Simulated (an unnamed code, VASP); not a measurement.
## HfC in VASP and in the unnamed code

```xyz
2
Lattice="0.0000 2.5221 2.5221 2.5221 0.0000 2.5221 2.5221 2.5221 0.0000" Properties=species:S:1:pos:R:3 pbc="T T T"
Hf    0.0000    0.0000    0.0000
C     1.2611    1.4611    1.2611
```

Alike in both runs: task single point; functional PBE; k mesh 12 × 12 × 12; occupations gaussian, width 0.05 eV; no spin polarisation.

|  | VASP | unnamed code |
| --- | --- | --- |
| version | VASP 6.6.1 | unnamed code |
| potentials or method | VASP PAW PBE potentials, release 64 (Hf_pv, C) | scalar-relativistic, plane waves, PAW |
| plane-wave cutoff (eV) | 520 | 420 |
| valence electrons in the cell | 14 | 30 |

```csv
,VASP,unnamed code,unnamed code less VASP
gap on the k mesh at the Fermi level (eV),0.05,0.04,-0.009
least direct gap on the mesh (eV),0.15,0.35,+0.205
pressure (GPa),2.6,2.8,+0.26
"traceless stress, the component that is largest in VASP (GPa)",-11.00,-10.91,+0.087
rms of the force components (eV/Å),1.419,1.408,-0.0110
```

Atom by atom the forces differ by 0.011 eV/Å (rms over components). With one functional, cell and mesh, what is left measures potentials, basis and numerics. VASP's potentials hold 14 valence electrons a cell and the unnamed code's 30, so a difference there can come from the potentials and not from the codes.

Spin-orbit coupling is off throughout.

Time and hardware:

- unnamed code: 11 s of wall time on 2 threads of an Arm Neoverse N1, started by `dft run input.yaml --threads 2 --pin off --max-ram 2662MiB --backend cpu --events-out ev --progress --plain --runs-dir out`.

Each run was timed once on a host shared with other jobs, which can slow it. A time includes anything else that the run computed. The unnamed code was a development build.
